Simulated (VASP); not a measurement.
**SiTe7: single point with PBE**

Crystal: SiTe7.

```
Si Te
1.0
     4.21953    0.00000    0.00000
    -2.10976    3.65422    0.00000
     0.00000    0.00000   15.62042
Si Te
1 7
Cartesian
  0.0000 0.0000 0.0000
  2.1098 1.2181 14.0751
  0.0000 2.4361 1.5454
  2.1098 1.2181 3.7638
  0.0000 2.4361 5.7563
  0.0000 2.4361 11.8567
  2.1098 1.2181 9.8641
  0.0000 0.0000 7.8102
```

* Program: VASP 6.6.1
* Task: single point
* Functional: PBE
* Potentials or basis: VASP PAW PBE potentials, release 64 (Si, Te)
* Cutoff: 500 eV
* k mesh: 4 × 4 × 1
* Occupations: gaussian, width 0.2 eV
* Spin: no spin polarisation
* Dipole correction: no
* Further INCAR settings: ALGO = Normal; EDIFF = 1e-06; NBANDS = 33

The pressure is -0.1 GPa and the largest force is 0.016 eV/Å. The band gap on the k mesh is zero (bands 23 and 24 overlap by 0.22 eV).

Forces on the atoms (eV/Å):
```
Si   0.000  0.000  0.000
Te   0.000  0.000 -0.007
Te   0.000  0.000  0.007
Te   0.000  0.000 -0.007
Te   0.000  0.000  0.016
Te   0.000  0.000  0.007
Te   0.000  0.000 -0.016
Te   0.000  0.000  0.000
```

Stress tensor (GPa, compression positive):
```
-0.07  0.00  0.00
 0.00 -0.07  0.00
 0.00  0.00 -0.22
```

Levels at points of the mesh, in eV from the Fermi level:
| k point | band 21 | band 22 | band 23 | band 24 | band 25 | band 26 |
| --- | --- | --- | --- | --- | --- | --- |
| (0.00, 0.00, 0.00) | -1.27 | -0.83 | -0.24 | -0.24 | -0.22 | 0.43 |
| (0.50, 0.00, 0.00) | -1.69 | -1.62 | -1.35 | 0.39 | 0.41 | 1.12 |

It took 2.4 min on 1 thread of Intel(R) Xeon(R) Processor (Emerald Rapids), on a shared host, peak memory 0.34 GiB.

Caveat: the k points lie up to 0.43 Å⁻¹ apart; spin-orbit coupling is left out, which moves the levels of the heavy elements.
